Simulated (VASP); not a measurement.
# PbSe (Fm-3m) in VASP: single point with PBE

Aim: the single point of PbSe with PBE.

Program: VASP 6.6.1. These are calculated values, not measurements. Logs are shortened: lines on timing, memory, paths and dates and some standing lists are left out, and cuts for length are marked.

## (1) The cell of the first run

The structure is cubic, space group Fm-3m (No. 225). The conventional cell has a = 6.218 Å, b = 6.218 Å, c = 6.218 Å, α = 90.00°, β = 90.00°, γ = 90.00°. Pb (site symmetry m-3m) has 6 Se at 3.11 Å within 4.1 Å. Within 4.1 Å of Se (site symmetry m-3m) lie 6 Pb at 3.11 Å.

## (2) Single point, PBE

Input file INCAR:

```
SYSTEM = PbSe
PREC     = Accurate       ! precision mode
ENCUT    = 500            ! plane-wave cutoff, eV
EDIFF    = 1E-6           ! SCF threshold, eV
ISMEAR   = 0              ! smearing method
SIGMA    = 0.02           ! smearing width, eV
LREAL    = .FALSE.        ! projectors in reciprocal space
LASPH    = .TRUE.         ! aspherical terms in the spheres
NELM     = 120            ! most SCF steps
ALGO     = Normal         ! electronic algorithm
ISIF     = 2              ! what is computed and relaxed
LWAVE    = .FALSE.        ! write WAVECAR
LCHARG   = .TRUE.         ! write CHGCAR
GGA      = PE             ! functional
LELF     = .TRUE.         ! ELF
LVHAR    = .TRUE.       
NBANDS   = 17             ! bands
GGA_COMPAT= .FALSE.
```

Input file KPOINTS:

```
Automatic mesh
0
G
  10 10 10
  0 0 0
```

Input file POSCAR:

```
PbSe
1.0
    0.0000000000      3.1088964836      3.1088964836
    3.1088964836      0.0000000000      3.1088964836
    3.1088964836      3.1088964836      0.0000000000
Pb Se
1 1
Direct
    0.0000000000      0.0000000000      0.0000000000
    0.5000000000      0.5000000000      0.5000000000
```

Potentials or basis: VASP PAW PBE potentials, release 64 (Pb_d, Se).

The run is started by

```
$ cat potpaw_PBE.64/Pb_d/POTCAR potpaw_PBE.64/Se/POTCAR > POTCAR
$ mpirun -np 1 vasp_std > vasp.out
```

OUTCAR:

```text
SYSTEM = PbSe
   PREC = Accurate
   ENCUT = 500
   EDIFF = 1E-6
   ISMEAR = 0
   LREAL = .FALSE.
   LASPH = .TRUE.
   NELM = 120
   ISIF = 2
   GGA = PE

 ion  position               nearest neighbor table
   1  0.000  0.000  0.000-   2 3.11   2 3.11   2 3.11   2 3.11   2 3.11   2 3.11
   2  0.500  0.500  0.500-   1 3.11   1 3.11   1 3.11   1 3.11   1 3.11   1 3.11

  LATTYP: Found a face centered cubic cell.
 ALAT       =     6.2177929672

  Lattice vectors:

 A1 = (   0.0000000000,   3.1088964836,   3.1088964836)
 A2 = (   3.1088964836,   0.0000000000,   3.1088964836)
 A3 = (   3.1088964836,   3.1088964836,   0.0000000000)

Analysis of symmetry for initial positions (statically):
=====================================================================
 Subroutine PRICEL returns:
 Original cell was already a primitive cell.

 Routine SETGRP: Setting up the symmetry group for a
 face centered cubic supercell.

 Subroutine GETGRP returns: Found 48 space group operations
 (whereof 48 operations were pure point group operations)
 out of a pool of 48 trial point group operations.

The static configuration has the point symmetry O_h .

Analysis of symmetry for dynamics (positions and initial velocities):
=====================================================================
 Subroutine PRICEL returns:
 Original cell was already a primitive cell.

 Routine SETGRP: Setting up the symmetry group for a
 face centered cubic supercell.

 Subroutine GETGRP returns: Found 48 space group operations
 (whereof 48 operations were pure point group operations)
 out of a pool of 48 trial point group operations.

The dynamic configuration has the point symmetry O_h .

 Subroutine INISYM returns: Found 48 space group operations
 (whereof 48 operations are pure point group operations),
 and found     1 'primitive' translations

----------------------------------------------------------------------------------------

                                     Primitive cell

  volume of cell :      60.0964

  direct lattice vectors                    reciprocal lattice vectors
     0.000000000  3.108896484  3.108896484    -0.160828771  0.160828771  0.160828771
     3.108896484  0.000000000  3.108896484     0.160828771 -0.160828771  0.160828771
     3.108896484  3.108896484  0.000000000     0.160828771  0.160828771 -0.160828771

  length of vectors
     4.396643571  4.396643571  4.396643571     0.278563602  0.278563602  0.278563602

  position of ions in fractional coordinates (direct lattice)
     0.000000000  0.000000000  0.000000000
     0.500000000  0.500000000  0.500000000

  ion indices of the primitive-cell ions
   primitive index   ion index
                 1           1
                 2           2

----------------------------------------------------------------------------------------

 KPOINTS: Automatic mesh

Automatic generation of k-mesh.
 Grid dimensions read from file:
 generate k-points for:   10   10   10

 Generating k-lattice:

  Cartesian coordinates                     Fractional coordinates (reciprocal lattice)
    -0.016082877  0.016082877  0.016082877     0.100000000  0.000000000  0.000000000
     0.016082877 -0.016082877  0.016082877     0.000000000  0.100000000  0.000000000
     0.016082877  0.016082877 -0.016082877     0.000000000  0.000000000  0.100000000

  Length of vectors
     0.027856360  0.027856360  0.027856360

  Shift w.r.t. Gamma in fractional coordinates (k-lattice)
     0.000000000  0.000000000  0.000000000

 Subroutine IBZKPT returns following result:
 ===========================================

 Found     47 irreducible k-points:

 Following reciprocal coordinates:
            Coordinates               Weight
  0.000000  0.000000  0.000000      1.000000
  0.100000  0.000000  0.000000      8.000000
  0.200000  0.000000  0.000000      8.000000
  0.300000  0.000000  0.000000      8.000000
  0.400000  0.000000  0.000000      8.000000
  0.500000  0.000000  0.000000      4.000000
[... 16 lines left out ...]
  0.300000  0.300000  0.000000      6.000000
  0.400000  0.300000  0.000000     24.000000
 [... further k-points ...]
   k-points           NKPTS =     47   k-points in BZ     NKDIM =     47   number of bands    NBANDS=     17
   number of dos      NEDOS =    301   number of ions     NIONS =      2
   total plane-waves  NPLWV =  32768
   dimension x,y,z NGX =    32 NGY =   32 NGZ =   32
   dimension x,y,z NGXF=    64 NGYF=   64 NGZF=   64
   ions per type =               1   1
   NGX,Y,Z   is equivalent  to a cutoff of  12.10, 12.10, 12.10 a.u.
   NGXF,Y,Z  is equivalent  to a cutoff of  24.20, 24.20, 24.20 a.u.
 SYSTEM =  PbSe
   PREC   = accura    normal or accurate (medium, high low for compatibility)
   ISTART =      0    job   : 0-new  1-cont  2-samecut
   ICHARG =      2    charge: 1-file 2-atom 10-const
   ISPIN  =      1    spin polarized calculation?
   LNONCOLLINEAR =      F non collinear calculations
   LSORBIT =      F    spin-orbit coupling
   LASPH  =      T    aspherical Exc in radial PAW
   ENCUT  =  500.0 eV  36.75 Ry    6.06 a.u.   8.02  8.02  8.02*2*pi/ulx,y,z
   NELM   =    120;   NELMIN=  2; NELMDL= -5     # of ELM steps
   EDIFF  = 0.1E-05   stopping-criterion for ELM
   LREAL  =      F    real-space projection
   EDIFFG = 0.1E-04   stopping-criterion for IOM
   NSW    =      0    number of steps for IOM
   IBRION =     -1    ionic relax: 0-MD 1-quasi-New 2-CG
   NFREE  =      0    steps in history (QN), initial steepest desc. (CG)
   ISIF   =      2    stress and relaxation
   ISYM   =      2    0-nonsym 1-usesym 2-fastsym
   POTIM  = 0.5000    time-step for ionic-motion
   TEBEG  =    0.0;   TEEND  =   0.0 temperature during run
   PSTRESS=    0.0 pullay stress
   NELECT =      20.0000    total number of electrons
   NUPDOWN=      -1.0000    fix difference up-down
   EMIN   =  10.00;   EMAX   =-10.00  energy-range for DOS
   EFERMI =   0.00;   METHOD = LEGACY
   ISMEAR =     0;   SIGMA  =   0.02  broadening in eV -4-tet -1-fermi 0-gaus
   EFERMI_NEDOS =   21; number of points for ismear=-14 and -15
   IALGO  =     38    algorithm
   IMIX   =      4    mixing-type and parameters
     AMIX     =   0.40;   BMIX     =  1.00
     AMIX_MAG =   1.60;   BMIX_MAG =  1.00
  volume/ion in A,a.u.               =      30.05       202.78
  Fermi-wavevector in a.u.,A,eV,Ry     =   1.134493  2.143881 17.511717  1.287075
  Thomas-Fermi vector in A             =   2.271197
   LORBIT       =      0    0 simple, 1 ext, 2 COOP (PROOUT), +10 PAW based schemes
   GGA     = PE    functional components
   LHFCALC =     F    Hartree Fock is set to
   AEXX    =    0.0000 exact exchange contribution
   IVDW    =     0    specifies the selected vdW correction
   LEPSILON=     F    determine dielectric tensor
   LRPA    =     F    only Hartree local field effects (RPA)
 non-spin polarized calculation
 Gauss-broadening in eV      SIGMA  =   0.02
  energy-cutoff  :      500.00
  volume of cell :       60.10
 maximum number of plane-waves:      1542
   NGX = 17   NGY = 17   NGZ = 17

 number of electron      19.9999995 magnetization

 Free energy of the ion-electron system (eV)
  ---------------------------------------------------
  ext. energy  EPLUGINS =         0.00000000
  ---------------------------------------------------
  free energy    TOTEN  =        -8.19818598 eV

  energy without entropy =       -8.19818598  energy(sigma->0) =       -8.19818598

 E-fermi :   4.6380     XC(G=0):  -9.3150

 val. band max:        4.4675865245   @ k =   0.5000   0.0000   0.0000
 cond. band min:       4.9053147031   @ k =   0.5000   0.0000   0.0000
 fundamental gap:      0.4377281786
 Fermi energy:         4.6379510545

 k-point     1 :       0.0000    0.0000    0.0000
  band No.  band energies     occupation
      1     -12.2662      2.00000
      2     -12.2662      2.00000
      3     -12.2662      2.00000
      4     -12.2600      2.00000
      5     -12.2600      2.00000
      6      -8.7061      2.00000
[... 9 lines left out ...]
     16      11.1172      0.00000
     17      12.6184      0.00000

 k-point     2 :       0.1000    0.0000    0.0000
  band No.  band energies     occupation
      1     -12.2658      2.00000
      2     -12.2651      2.00000
      3     -12.2651      2.00000
      4     -12.2604      2.00000
      5     -12.2604      2.00000
      6      -8.6362      2.00000
[... 9 lines left out ...]
     16      11.3328      0.00000
     17      13.3423      0.00000

 k-point     3 :       0.2000    0.0000    0.0000
  band No.  band energies     occupation
      1     -12.2683      2.00000
      2     -12.2683      2.00000
      3     -12.2649      2.00000
      4     -12.2553      2.00000
      5     -12.2553      2.00000
      6      -8.4378      2.00000
[... 9 lines left out ...]
     16      11.8917      0.00000
     17      14.7384      0.00000

 k-point     4 :       0.3000    0.0000    0.0000
  band No.  band energies     occupation
      1     -12.2740      2.00000
      2     -12.2740      2.00000
      3     -12.2640      2.00000
      4     -12.2471      2.00000
      5     -12.2471      2.00000
      6      -8.1526      2.00000
[... 9 lines left out ...]
     16      12.7444      0.00000
     17      16.0185      0.00000
[... 343 lines left out ...]
      1     -12.2783      2.00000
      2     -12.2718      2.00000
      3     -12.2618      2.00000
      4     -12.2527      2.00000
      5     -12.2460      2.00000
      6      -8.0524      2.00000
[... 9 lines left out ...]
     16      13.9394      0.00000
     17      14.6107      0.00000

 k-point    23 :       0.3000    0.3000    0.0000
  band No.  band energies     occupation
      1     -12.3136      2.00000
      2     -12.2758      2.00000
      3     -12.2497      2.00000
      4     -12.2425      2.00000
      5     -12.2425      2.00000
      6      -7.9569      2.00000
[... 9 lines left out ...]
     16      14.4911      0.00000
     17      14.9838      0.00000

 k-point    24 :       0.4000    0.3000    0.0000
  band No.  band energies     occupation
      1     -12.3267      2.00000
      2     -12.2757      2.00000
      3     -12.2511      2.00000
      4     -12.2385      2.00000
      5     -12.2362      2.00000
      6      -7.7415      2.00000
[... 9 lines left out ...]
     16      15.1657      0.00000
     17      15.8805      0.00000

 [... further k-points ...]
[... 5 lines left out ...]
  --------------------------------------------------------------------------------------
  -------------------------------------------------------------------------------------
  Total       -0.0058912     -0.0058912     -0.0058912      0.0000000      0.0000000      0.0000000
  in kB       -0.1570589     -0.1570589     -0.1570589      0.0000000      0.0000000      0.0000000
  external PRESSURE =      -0.1570589 kB  Pullay stress =       0.0000000 kB

 VOLUME and BASIS-vectors are now :
 -----------------------------------------------------------------------------
  energy-cutoff  :      500.00
  volume of cell :       60.10
      direct lattice vectors                 reciprocal lattice vectors
     0.000000000  3.108896484  3.108896484    -0.160828771  0.160828771  0.160828771
     3.108896484  0.000000000  3.108896484     0.160828771 -0.160828771  0.160828771
     3.108896484  3.108896484  0.000000000     0.160828771  0.160828771 -0.160828771

 POSITION                                       TOTAL-FORCE (eV/Angst)
 -----------------------------------------------------------------------------------
      0.00000      0.00000      0.00000         0.000000     -0.000000      0.000000
      3.10890      3.10890      3.10890         0.000000      0.000000     -0.000000
 -----------------------------------------------------------------------------------
    total drift:                                0.000000     -0.000000     -0.000000

  FREE ENERGIE OF THE ION-ELECTRON SYSTEM (eV)
  ---------------------------------------------------
  free  energy   TOTEN  =        -8.1981859843 eV

  energy  without entropy=       -8.1981859843  energy(sigma->0) =       -8.19818598
```

Run time: 36 s. Hardware: 1 thread of Intel Xeon (Emerald Rapids), shared host; peak memory 0.2 GiB.

Results:

```
Free energy            : -8.1982 eV
Pressure               : 0.0 GPa
Band gap on the k mesh : 0.44 eV
```

Caveat: spin-orbit coupling is left out, which moves the levels of the heavy elements. A k mesh can miss the band edges.
